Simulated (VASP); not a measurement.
Input of a VASP 6.6.1 run:

File INCAR:

```
ALGO = Normal ; EDIFF = 1E-7
ENCUT = 520 ; GGA = PS
ISIF = 2 ; ISMEAR = -1
ISYM = 0 ; LASPH = True
LCHARG = False ; LREAL = Auto
LWAVE = False ; NBANDS = 254
NELM = 60 ; PREC = Accurate
SIGMA = 0.05
```

KPOINTS

```
Automatic mesh
0
Gamma
  1 1 1
  0.25 0.25 0.25
```

POSCAR

```
NaF
1.0
    9.2600000000      0.0000000000      0.0000000000
    0.0000000000      9.2600000000      0.0000000000
    0.0000000000      0.0000000000      9.2600000000
F Na
31 31
Direct
    0.2489250000      0.0002360000      0.0000150000
    0.2464280000      0.0002380000      0.5000360000
    0.2464330000      0.5002400000      0.0000330000
    0.7515330000      0.0002290000      0.0000310000
    0.7530620000      0.0002400000      0.5000350000
    0.7530530000      0.5002320000      0.0000710000
    0.7570170000      0.5002370000      0.5000360000
    0.0017140000      0.2507550000      0.0000280000
    0.0093730000      0.2562280000      0.5000300000
    0.0016880000      0.7497160000      0.0000310000
    0.0093580000      0.7442680000      0.5000340000
    0.4989480000      0.2488470000      0.0000280000
    0.4950700000      0.2371590000      0.5000310000
    0.4989310000      0.7516130000      0.0000360000
    0.4950530000      0.7633040000      0.5000250000
    0.0017120000      0.0002420000      0.2505460000
    0.0017030000      0.0002490000      0.7495110000
    0.0093870000      0.5002430000      0.2560210000
    0.0093430000      0.5002470000      0.7440700000
    0.4989470000      0.0002400000      0.2486440000
    0.4989400000      0.0002290000      0.7514100000
    0.4950450000      0.5002300000      0.2369790000
    0.4950780000      0.5002430000      0.7631150000
    0.2493540000      0.2549990000      0.2547940000
    0.2493540000      0.2550310000      0.7452550000
    0.2493420000      0.7454770000      0.2547920000
    0.2493360000      0.7454700000      0.7452500000
    0.7514440000      0.2506490000      0.2504460000
    0.7514480000      0.2506450000      0.7496250000
    0.7514300000      0.7498240000      0.2504470000
    0.7514260000      0.7498280000      0.7496230000
    0.9990820000      0.0002320000      0.0000290000
    0.9974950000      0.0002320000      0.5000270000
    0.9974850000      0.5002260000      0.0000330000
    0.9856200000      0.5002430000      0.5000300000
    0.5015530000      0.0002240000      0.0000220000
    0.5037070000      0.0002300000      0.5000250000
    0.5036950000      0.5002300000      0.0000450000
    0.2516760000      0.2489360000      0.0000280000
    0.2558630000      0.2344870000      0.5000260000
    0.2516540000      0.7515320000      0.0000290000
    0.2558570000      0.7659830000      0.5000190000
    0.7488240000      0.2507160000      0.0000280000
    0.7401100000      0.2563640000      0.5000390000
    0.7488020000      0.7497390000      0.0000270000
    0.7400730000      0.7440950000      0.5000350000
    0.2516790000      0.0002360000      0.2487250000
    0.2516740000      0.0002460000      0.7513190000
    0.2558530000      0.5002300000      0.2342890000
    0.2558640000      0.5002510000      0.7657780000
    0.7488230000      0.0002310000      0.2505220000
    0.7488130000      0.0002320000      0.7495430000
    0.7400670000      0.5002340000      0.2561790000
    0.7401050000      0.5002310000      0.7439030000
    0.9992970000      0.2507750000      0.2505530000
    0.9993100000      0.2507640000      0.7494920000
    0.9992870000      0.7497010000      0.2505580000
    0.9992850000      0.7497220000      0.7495070000
    0.5011060000      0.2553640000      0.2551620000
    0.5011090000      0.2553670000      0.7449020000
    0.5010940000      0.7451010000      0.2551510000
    0.5010900000      0.7451030000      0.7448990000
```

Potentials or basis: VASP PAW PBE potentials, release 64 (F, Na_pv).

Command:

```console
$ cat potpaw_PBE.64/F/POTCAR potpaw_PBE.64/Na_pv/POTCAR > POTCAR
$ mpirun -np 1 vasp_std > vasp.out
```

(1) What does it give for the band gap on the k mesh?

(2) Predict the pressure.

(3) What does it give for the largest force?

Answers

(1) 5.97 eV.

(2) 0.2 GPa.

(3) 0.023 eV/Å.

Caveat: the PAW data sets were made with another functional, which shifts forces and pressure a little.

The PBEsol single point behind this (62 atoms in its input) took 61 min (wall time) on one MPI rank of Intel Xeon 8259CL. The host was shared with other jobs, which can slow a run.
